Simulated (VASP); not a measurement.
InSb: vibrations by perturbation theory with LDA

InSb:

```
In Sb
1.0
     0.00000    3.18363    3.18363
     3.18363    0.00000    3.18363
     3.18363    3.18363    0.00000
In Sb
1 1
Cartesian
  0.0000 0.0000 0.0000
  4.7754 4.7754 4.7754
```

```json
{"Program": "VASP 6.6.1", "Task": "vibrations by perturbation theory", "Functional": "LDA", "Potentials or basis": "VASP PAW LDA potentials, release 64 (In_d, Sb)", "Cutoff": "520 eV", "k mesh": "12 × 12 × 12", "Occupations": "fermi-dirac, width 0.15 eV", "Spin": "no spin polarisation", "Dipole correction": "no", "Further INCAR settings": "ALGO = Normal; EDIFF = 1e-08; NBANDS = 16; IBRION = 8; NSW = 1"}
```

| Quantity | Value |
| --- | --- |
| Highest phonon frequency at Γ, LO-TO splitting left out | 189 cm⁻¹ |

Phonon frequencies in cm⁻¹ (negative: imaginary):
| q point | frequencies |
| --- | --- |
| (0.000, 0.000, 0.000) | 0 0 0 189 189 189 |

Wall time 13 min on 1 thread of Intel Xeon 8481C (shared host), peak memory 0.71 GiB.

Caveat: the cell stands under pressure or tension, which shifts response properties.
